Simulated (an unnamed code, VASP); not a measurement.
# One calculation of SnS, two programs

```xyz
8
Lattice="10.9757 0.0000 0.0000 0.0000 3.9538 0.0000 0.0000 0.0000 4.1843" Properties=species:S:1:pos:R:3 pbc="T T T"
Sn    1.2934    0.9885    0.4575
Sn    4.1944    2.9654    2.5497
Sn    6.7813    0.9885    1.6346
Sn    9.6823    2.9654    3.7268
S     9.3730    0.9885    1.9827
S     7.0906    2.9654    4.0748
S     3.8851    0.9885    0.1095
S     1.6027    2.9654    2.2017
```

Alike in both runs: functional LDA; k mesh 4 × 8 × 6; occupations gaussian, width 0.02 eV; no spin polarisation.

The unnamed code relaxed the structure, and its values are those at the end. VASP's run is a single point on that final structure, the one shown.

```csv
,VASP,unnamed code
version,VASP 6.6.1,unnamed code
potentials or method,"VASP PAW LDA potentials, release 64 (Sn_d, S)","scalar-relativistic, plane waves, PAW"
plane-wave cutoff (eV),500,420
valence electrons in the cell,80,80
```

|  | VASP | unnamed code | unnamed code less VASP |
| --- | --- | --- | --- |
| gap on the k mesh at the Fermi level (eV) | 0.63 | 0.65 | +0.026 |
| least direct gap on the mesh (eV) | 1.03 | 1.05 | +0.017 |
| pressure (GPa) | 0.0 | 0.0 | 0.00 |
| rms of the force components (eV/Å) | 0.010 | 0.002 | -0.0076 |

LDA's correlation is that of Perdew and Zunger in VASP and of Perdew and Wang (1992) in the unnamed code.

Time and hardware:

- unnamed code: 199 s of wall time on 2 threads of an Intel Xeon Platinum 8259CL (Skylake/Cascade Lake), started by `dft run input.yaml --threads 2 --pin off --max-ram 5120MiB --backend cpu --events-out ev --progress --plain --runs-dir out`.

Each time is that of a single run on a host shared with other jobs, which can slow it. The unnamed code's time covers its whole relaxation, of 8 steps. The unnamed code was a development build. These times show the scale of the cost.
